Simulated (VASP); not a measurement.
# Al2Ga3P5 (I-4m2) in VASP: notebook, part 2 of 2

VASP 6.6.1. Earlier steps stand in the parts before.

## 4. Single point, PBE

Contents of INCAR:

```
SYSTEM = Al2Ga3P5
  PREC = Accurate
  ENCUT = 520
  EDIFF = 1E-6
  ISMEAR = 0
  SIGMA = 0.1
  LREAL = .FALSE.
  LASPH = .TRUE.
  NELM = 80
  ALGO = Normal
  ISIF = 2
  LWAVE = .FALSE.
  LCHARG = .FALSE.
  GGA = PE
  NBANDS = 46
```

Contents of KPOINTS:

```
Automatic mesh
0
G
  6 6 6
  0 0 0
```

Contents of POSCAR:

```
Al2Ga3P5
1.0
   -1.9485293566      1.9485293566     13.7415357479
    1.9485293566     -1.9485293566     13.7415357479
    1.9485293566      1.9485293566    -13.7415357479
Al Ga P
2 3 5
Direct
    0.6999855959      0.6999855959      0.0000000000
    0.3000144041      0.3000144041      0.0000000000
    0.9000272232      0.9000272232      0.0000000000
    0.5000000000      0.5000000000      0.0000000000
    0.0999727768      0.0999727768      0.0000000000
    0.2500000000      0.7500000000      0.5000000000
    0.8497933145      0.3497933145      0.5000000000
    0.4500234031      0.9500234031      0.5000000000
    0.0499765969      0.5499765969      0.5000000000
    0.6502066855      0.1502066855      0.5000000000
```

Potentials or basis: VASP PAW PBE potentials, release 64 (Al, Ga_d, P).

The run is started by

```console
cat potpaw_PBE.64/Al/POTCAR potpaw_PBE.64/Ga_d/POTCAR potpaw_PBE.64/P/POTCAR > POTCAR
mpirun -np 1 vasp_std > vasp.out
```

OUTCAR:

```text
SYSTEM = Al2Ga3P5
   PREC = Accurate
   ENCUT = 520
   EDIFF = 1E-6
   ISMEAR = 0
   LREAL = .FALSE.
   LASPH = .TRUE.
   NELM = 80
   ISIF = 2
   GGA = PE

 ion  position               nearest neighbor table
   1  0.700  0.700  0.000-  10 2.38  10 2.38   6 2.38   6 2.38
   2  0.300  0.300  0.000-   7 2.38   7 2.38   6 2.38   6 2.38
   3  0.900  0.900  0.000-   8 2.38   8 2.38   7 2.39   7 2.39
   4  0.500  0.500  0.000-   9 2.38   8 2.38   9 2.38   8 2.38
   5  0.100  0.100  0.000-   9 2.38   9 2.38  10 2.39  10 2.39
   6  0.250  0.750  0.500-   1 2.38   2 2.38   2 2.38   1 2.38
   7  0.850  0.350  0.500-   2 2.38   2 2.38   3 2.39   3 2.39
   8  0.450  0.950  0.500-   4 2.38   4 2.38   3 2.38   3 2.38
   9  0.050  0.550  0.500-   4 2.38   4 2.38   5 2.38   5 2.38
  10  0.650  0.150  0.500-   1 2.38   1 2.38   5 2.39   5 2.39

  LATTYP: Found a body centered tetragonal cell.
 ALAT       =     3.8970587132
 C/A-ratio  =     7.0522600552

  Lattice vectors:

 A1 = (  -1.9485293566,   1.9485293566,  13.7415357479)
 A2 = (   1.9485293566,  -1.9485293566,  13.7415357479)
 A3 = (   1.9485293566,   1.9485293566, -13.7415357479)

Analysis of symmetry for initial positions (statically):
=====================================================================
 Subroutine PRICEL returns:
 Original cell was already a primitive cell.

 Routine SETGRP: Setting up the symmetry group for a
 body centered tetragonal supercell.

 Subroutine GETGRP returns: Found  8 space group operations
 (whereof  8 operations were pure point group operations)
 out of a pool of 16 trial point group operations.

The static configuration has the point symmetry D_2d.

Analysis of symmetry for dynamics (positions and initial velocities):
=====================================================================
 Subroutine PRICEL returns:
 Original cell was already a primitive cell.

 Routine SETGRP: Setting up the symmetry group for a
[... 150 lines left out ...]
   IVDW    =     0    specifies the selected vdW correction
   LEPSILON=     F    determine dielectric tensor
   LRPA    =     F    only Hartree local field effects (RPA)
 non-spin polarized calculation
 Gauss-broadening in eV      SIGMA  =   0.10
  energy-cutoff  :      520.00
  volume of cell :      208.69
 maximum number of plane-waves:      5637
 NGX is ok and might be reduce to   108

 number of electron      70.0000011 magnetization

 Free energy of the ion-electron system (eV)
  ---------------------------------------------------
  ext. energy  EPLUGINS =         0.00000000
  ---------------------------------------------------
  free energy    TOTEN  =       -48.10531295 eV

  energy without entropy =      -48.10531295  energy(sigma->0) =      -48.10531295

 E-fermi :   4.7763     XC(G=0):  -9.4604

 val. band max:        4.3594762906   @ k =   0.0000   0.0000   0.0000
 cond. band min:       5.9248824628   @ k =   0.0000   0.0000   0.0000
 fundamental gap:      1.5654061722
 Fermi energy:         4.7763144691

 k-point     1 :       0.0000    0.0000    0.0000
  band No.  band energies     occupation
      1     -10.0713      2.00000
      2     -10.0431      2.00000
      3      -9.9953      2.00000
      4      -9.9731      2.00000
      5      -9.9731      2.00000
      6      -9.9592      2.00000
[... 1165 lines left out ...]
     45       8.7948      0.00000
     46       8.9313      0.00000

 [... further k-points ...]

------------------------ aborting loop because EDIFF is reached ----------------------------------------

  FORCE on cell =-STRESS in cart. coord.  units (eV):
  Direction    XX          YY          ZZ          XY          YZ          ZX
  --------------------------------------------------------------------------------------
  -------------------------------------------------------------------------------------
  Total       -0.0211107     -0.0211107      0.0109246      0.0000000      0.0000000      0.0000000
  in kB       -0.1620704     -0.1620704      0.0838701      0.0000000      0.0000000      0.0000000
  external PRESSURE =      -0.0800902 kB  Pullay stress =       0.0000000 kB

 VOLUME and BASIS-vectors are now :
 -----------------------------------------------------------------------------
  energy-cutoff  :      520.00
  volume of cell :      208.69
      direct lattice vectors                 reciprocal lattice vectors
    -1.948529357  1.948529357 13.741535748     0.000000000  0.256603781  0.036386035
     1.948529357 -1.948529357 13.741535748     0.256603781  0.000000000  0.036386035
     1.948529357  1.948529357-13.741535748     0.256603781  0.256603781  0.000000000

 POSITION                                       TOTAL-FORCE (eV/Angst)
 -----------------------------------------------------------------------------------
      0.00000      0.00000     19.23775        -0.000000     -0.000000      0.006347
      0.00000      0.00000      8.24532         0.000000      0.000000     -0.006347
      0.00000      0.00000     24.73551        -0.000000     -0.000000     -0.002441
      0.00000      0.00000     13.74154        -0.000000     -0.000000     -0.000000
      0.00000      0.00000      2.74756         0.000000      0.000000      0.002441
      1.94853      0.00000      6.87077        -0.000000     -0.000000     -0.000000
      0.00000      1.94853      9.61339        -0.000000      0.000000     -0.002033
      1.94853      0.00000     12.36803         0.000000     -0.000000      0.000885
      1.94853     -0.00000      1.37351         0.000000     -0.000000     -0.000885
      0.00000      1.94853      4.12814        -0.000000      0.000000      0.002033
 -----------------------------------------------------------------------------------
    total drift:                                0.000001     -0.000001     -0.000000

  FREE ENERGIE OF THE ION-ELECTRON SYSTEM (eV)
  ---------------------------------------------------
  free  energy   TOTEN  =       -48.1053129479 eV

  energy  without entropy=      -48.1053129478  energy(sigma->0) =      -48.10531295
```

It took 42 min on 1 thread of Intel Xeon 6975P-C (Granite Rapids), shared host; peak memory 2 GiB.

What came out:

| Property | Result |
| --- | --- |
| Free energy | -48.1053 eV |
| Pressure | 0.0 GPa |
| Largest force | 0.006 eV/Å |
| Band gap on the k mesh | 1.57 eV |

Forces in eV/Å, atoms in the order of the input:
```
Al   0.000  0.000  0.006
Al   0.000  0.000 -0.006
Ga   0.000  0.000 -0.002
Ga   0.000  0.000  0.000
Ga   0.000  0.000  0.002
P    0.000  0.000  0.000
P    0.000  0.000 -0.002
P    0.000  0.000  0.001
P    0.000  0.000 -0.001
P    0.000  0.000  0.002
```

Levels at points of the mesh, in eV from the valence-band top:
```csv
k point,band 31,band 32,band 33,band 34,band 35,band 36,band 37,band 38,band 39,band 40
"(0.00, 0.00, 0.00)",-1.09,-1.09,-0.01,0.00,0.00,1.57,1.91,2.06,2.37,2.41
"(0.50, 0.00, 0.00)",-1.07,-0.98,-0.95,-0.94,-0.93,1.95,2.51,2.75,3.37,3.40
"(0.50, 0.50, 0.00)",-2.69,-2.67,-2.63,-2.37,-2.37,1.64,2.05,2.21,2.55,2.79
"(0.50, 0.50, 0.50)",-0.80,-0.52,-0.52,-0.27,-0.27,1.61,1.97,2.10,2.27,2.77
```

A k mesh can miss the band edges.

## 5. Overview

```tsv
cell	k mesh	gap on the mesh (eV)	pressure (GPa)	largest force (eV/Å)
a = 3.894, b = 3.894, c = 14.040 Å, angles 98.0, 98.0, 90.0°, 10 atoms, atomic positions A	4 × 4 × 4	1.56	0.1	0.02
a = 13.536 Å, angles 164.1, 164.1, 22.6°, 10 atoms, atomic positions B	6 × 6 × 6	1.37	10.9	0.04
a = 14.015 Å, angles 164.0, 164.0, 22.7°, 10 atoms, atomic positions C	6 × 6 × 6	1.57	0.0	0.01
```

Alike in all rows: task single point; level PBE; potentials or basis VASP PAW PBE potentials, release 64 (Al, Ga_d, P); no spin polarisation; cutoff (eV) 520; smearing gaussian 0.1 eV.

Caveats: the cell stands under pressure (at least some runs).

Total energies depend on the potentials used, so only differences within one code and one set of settings carry meaning.
